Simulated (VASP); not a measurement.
# V (Im-3m) in VASP: single point with PBE

Aim: the single point of V with PBE.

All numbers are computed with VASP 6.6.1; they aren't measurements. Logs are shortened: lines on timing, memory, paths and dates and some standing lists are left out, and cuts for length are marked.

## Step 1: The cell of the first run

The structure is cubic, space group Im-3m (No. 229). Conventional cell: a = 3.026 Å, b = 3.026 Å, c = 3.026 Å, α = 90.00°, β = 90.00°, γ = 90.00°. Within 3.5 Å of V (site symmetry m-3m) lie 14 V at 2.62 to 3.03 Å.

## Step 2: Single point, PBE, collinear spin, zero start

INCAR reads:

```
PREC = Accurate
ENCUT = 500
EDIFF = 1E-6
ISMEAR = 0
SIGMA = 0.1
LREAL = F
LASPH = T
NELM = 200
ALGO = Normal
ISIF = 2
LWAVE = F
LCHARG = F
ISPIN = 2
MAGMOM = 0 0
LORBIT = 11
LMAXMIX = 4
GGA = PE
ISYM = 0
NBANDS = 24
GGA_COMPAT = F
```

KPOINTS reads:

```
regular mesh
0
Gamma
  13 7 13
```

POSCAR reads:

```
V
1.0
   -1.5129400000      1.5129400000      1.5129400000
    3.0258800000     -3.0258800000      3.0258800000
    1.5129400000      1.5129400000     -1.5129400000
V
2
Direct
    0.0000000000      0.0000000000      0.0000000000
    0.0000000000      0.5000000000      0.0000000000
```

Potentials or basis: VASP PAW PBE potentials, release 64 (V_sv).

Started as:

```bash
$ cat potpaw_PBE.64/V_sv/POTCAR > POTCAR
$ mpirun -np 1 vasp_std > vasp.out
```

OUTCAR:

```text
PREC = Accurate
   ENCUT = 500
   EDIFF = 1E-6
   ISMEAR = 0
   LREAL = F
   LASPH = T
   NELM = 200
   ISIF = 2
   ISPIN = 2
   LORBIT = 11
   GGA = PE
   ISYM = 0

 ion  position               nearest neighbor table
   1  0.000  0.000  0.000-   2 2.62   2 2.62   2 2.62   2 2.62
   2  0.000  0.500  0.000-   1 2.62   1 2.62   1 2.62   1 2.62

IMPORTANT INFORMATION: All symmetrisations will be switched off!
NOSYMM: (Re-)initialisation of all symmetry stuff for point group C_1.

----------------------------------------------------------------------------------------

                                     Primitive cell

  volume of cell :      27.7048

  direct lattice vectors                    reciprocal lattice vectors
    -1.512940000  1.512940000  1.512940000     0.000000000  0.330482372  0.330482372
     3.025880000 -3.025880000  3.025880000     0.165241186  0.000000000  0.165241186
     1.512940000  1.512940000 -1.512940000     0.330482372  0.330482372  0.000000000

  length of vectors
     2.620488949  5.240977898  2.620488949     0.467372653  0.233686326  0.467372653

  position of ions in fractional coordinates (direct lattice)
     0.000000000  0.000000000  0.000000000
     0.000000000  0.500000000  0.000000000

  ion indices of the primitive-cell ions
   primitive index   ion index
                 1           1
                 2           2

----------------------------------------------------------------------------------------

 KPOINTS: regular mesh

Automatic generation of k-mesh.
 Grid dimensions read from file:
 generate k-points for:   13    7   13

 Generating k-lattice:

  Cartesian coordinates                     Fractional coordinates (reciprocal lattice)
     0.000000000  0.025421721  0.025421721     0.076923077  0.000000000  0.000000000
     0.023605884  0.000000000  0.023605884     0.000000000  0.142857143  0.000000000
     0.025421721  0.025421721  0.000000000     0.000000000  0.000000000  0.076923077

  Length of vectors
     0.035951743  0.033383761  0.035951743

  Shift w.r.t. Gamma in fractional coordinates (k-lattice)
     0.000000000  0.000000000  0.000000000

 -----------------------------------------------------------------------------
|                                                                             |
|           W    W    AA    RRRRR   N    N  II  N    N   GGGG   !!!           |
|           W    W   A  A   R    R  NN   N  II  NN   N  G    G  !!!           |
[... 91 lines left out ...]
  Thomas-Fermi vector in A             =   2.699568
   LORBIT       =     11    0 simple, 1 ext, 2 COOP (PROOUT), +10 PAW based schemes
   GGA     = PE    functional components
   LHFCALC =     F    Hartree Fock is set to
   AEXX    =    0.0000 exact exchange contribution
   IVDW    =     0    specifies the selected vdW correction
   LEPSILON=     F    determine dielectric tensor
   LRPA    =     F    only Hartree local field effects (RPA)
 spin polarized calculation
 Gauss-broadening in eV      SIGMA  =   0.10
  energy-cutoff  :      500.00
  volume of cell :       27.70
 maximum number of plane-waves:       720
   NGX =  9   NGY = 19   NGZ =  9

 number of electron      25.9999991 magnetization      -0.0000025

 number of electron      25.9999991 magnetization       0.0000004

 Free energy of the ion-electron system (eV)
  ---------------------------------------------------
  ext. energy  EPLUGINS =         0.00000000
  ---------------------------------------------------
  free energy    TOTEN  =       -17.98231312 eV

  energy without entropy =      -17.96392581  energy(sigma->0) =      -17.97311946

 E-fermi :   9.3590     XC(G=0): -12.7538

 val. band max:        9.3575463945   @ k =  -0.4615  -0.2857   0.3077
 cond. band min:       9.3605211132   @ k =  -0.3077  -0.1429   0.3846
 fundamental gap:      0.0029747187
 Fermi energy:         9.3590386607

 spin component 1

 k-point     1 :       0.0000    0.0000    0.0000
  band No.  band energies     occupation
      1     -54.3941      1.00000
      2     -54.2173      1.00000
      3     -28.5620      1.00000
      4     -27.9961      1.00000
      5     -27.7425      1.00000
      6     -27.7412      1.00000
[... 637 lines left out ...]
     23      25.3272      0.00000
     24      25.7821      0.00000

 [... further k-points ...]

 spin component 2

 k-point     1 :       0.0000    0.0000    0.0000
  band No.  band energies     occupation
      1     -54.3941      1.00000
      2     -54.2173      1.00000
      3     -28.5620      1.00000
      4     -27.9961      1.00000
      5     -27.7425      1.00000
      6     -27.7412      1.00000
[... 637 lines left out ...]
     23      25.3272      0.00000
     24      25.7821      0.00000

 [... further k-points ...]

------------------------ aborting loop because EDIFF is reached ----------------------------------------

  FORCE on cell =-STRESS in cart. coord.  units (eV):
  Direction    XX          YY          ZZ          XY          YZ          ZX
  --------------------------------------------------------------------------------------
  -------------------------------------------------------------------------------------
  Total       -0.8587840     -0.8027138     -0.8587761     -0.0097826     -0.0097832     -0.0194461
  in kB      -49.6637380    -46.4211856    -49.6632806     -0.5657325     -0.5657651     -1.1245755
  external PRESSURE =     -48.5827347 kB  Pullay stress =       0.0000000 kB

 VOLUME and BASIS-vectors are now :
 -----------------------------------------------------------------------------
  energy-cutoff  :      500.00
  volume of cell :       27.70
      direct lattice vectors                 reciprocal lattice vectors
    -1.512940000  1.512940000  1.512940000     0.000000000  0.330482372  0.330482372
     3.025880000 -3.025880000  3.025880000     0.165241186  0.000000000  0.165241186
     1.512940000  1.512940000 -1.512940000     0.330482372  0.330482372  0.000000000

 POSITION                                       TOTAL-FORCE (eV/Angst)
 -----------------------------------------------------------------------------------
      0.00000      0.00000      0.00000         0.000002      0.000000      0.000002
      1.51294     -1.51294      1.51294        -0.000002     -0.000000     -0.000002
 -----------------------------------------------------------------------------------
    total drift:                                0.000001     -0.000000      0.000001

  FREE ENERGIE OF THE ION-ELECTRON SYSTEM (eV)
  ---------------------------------------------------
  free  energy   TOTEN  =       -17.9823131201 eV

  energy  without entropy=      -17.9639258092  energy(sigma->0) =      -17.97311946

 total charge

# of ion       s       p       d       tot
------------------------------------------
    1        2.334   6.213   3.057  11.604
    2        2.334   6.213   3.057  11.604
--------------------------------------------------
tot          4.667  12.426   6.114  23.208

 magnetization (x)

# of ion       s       p       d       tot
------------------------------------------
    1       -0.000  -0.000   0.000  -0.000
    2        0.000   0.000   0.000   0.000
--------------------------------------------------
tot          0.000   0.000   0.000   0.000
```

OSZICAR:

```text
N       E                     dE             d eps       ncg     rms          rms(c)
DAV:   1     0.282136371662E+03    0.28214E+03   -0.14169E+04 56952   0.122E+03
DAV:   2    -0.134003663901E+02   -0.29554E+03   -0.28632E+03 58232   0.402E+02
DAV:   3    -0.208277508213E+02   -0.74274E+01   -0.74013E+01 65040   0.747E+01
DAV:   4    -0.208754013383E+02   -0.47651E-01   -0.47649E-01 62744   0.641E+00
DAV:   5    -0.208760720628E+02   -0.67072E-03   -0.67072E-03 65144   0.703E-01    0.249E+01
DAV:   6    -0.180262453606E+02    0.28498E+01   -0.66436E+00 59280   0.302E+01    0.193E+00
DAV:   7    -0.179993944673E+02    0.26851E-01   -0.11441E-01 61344   0.296E+00    0.134E+00
DAV:   8    -0.179822026735E+02    0.17192E-01   -0.71728E-03 64048   0.908E-01    0.162E-01
DAV:   9    -0.179823160854E+02   -0.11341E-03   -0.56784E-04 70472   0.246E-01    0.584E-02
DAV:  10    -0.179823436418E+02   -0.27556E-04   -0.31951E-04 64600   0.154E-01    0.688E-02
DAV:  11    -0.179823110633E+02    0.32578E-04   -0.18776E-04 61928   0.117E-01    0.816E-03
DAV:  12    -0.179823127516E+02   -0.16883E-05   -0.25560E-06 51328   0.170E-02    0.166E-03
DAV:  13    -0.179823131201E+02   -0.36856E-06   -0.14351E-07 30280   0.383E-03
   1 F= -.17982313E+02 E0= -.17973119E+02  d E =-.183873E-01  mag=     0.0000
```

stdout:

```text
POSCAR found type information on POSCAR V
 POSCAR found :  1 types and       2 ions
 scaLAPACK will be used
 LDA part: xc-table for (Slater+PW92), standard interpolation
 -----------------------------------------------------------------------------
|                                                                             |
|           W    W    AA    RRRRR   N    N  II  N    N   GGGG   !!!           |
|           W    W   A  A   R    R  NN   N  II  NN   N  G    G  !!!           |
|           W    W  A    A  R    R  N N  N  II  N N  N  G       !!!           |
|           W WW W  AAAAAA  RRRRR   N  N N  II  N  N N  G  GGG   !            |
|           WW  WW  A    A  R   R   N   NN  II  N   NN  G    G                |
|           W    W  A    A  R    R  N    N  II  N    N   GGGG   !!!           |
|                                                                             |
|     Your reciprocal lattice and k-lattice belong to different lattice       |
|     classes:                                                                |
|                                                                             |
|        The reciprocal lattice is base centered orthorhombic,                |
|        whereas your k-lattice is base-centered monoclinic.                  |
|                                                                             |
|     Results are often still useful ...                                      |
|                                                                             |
 -----------------------------------------------------------------------------

 POSCAR, INCAR and KPOINTS ok, starting setup
 FFT: planning ... GRIDC
 FFT: planning ... GRID_SOFT
 FFT: planning ... GRID
 WAVECAR not read
 entering main loop
```

Wall time 18 min (1 thread of Intel Xeon 8259CL, shared host); peak memory 0.55 GiB.

Results:

```yaml
Free_energy: -17.9823 eV
Pressure: -4.9 GPa
Band_gap_on_the_k_mesh: zero (filled and empty bands overlap)
Net_moment: 0.00 μB per cell
Valence_electrons_inside_the_program's_atomic_spheres: V 11.60
```

Caveat: the cell stands under tension; no moment was typed at the start, so none could form.
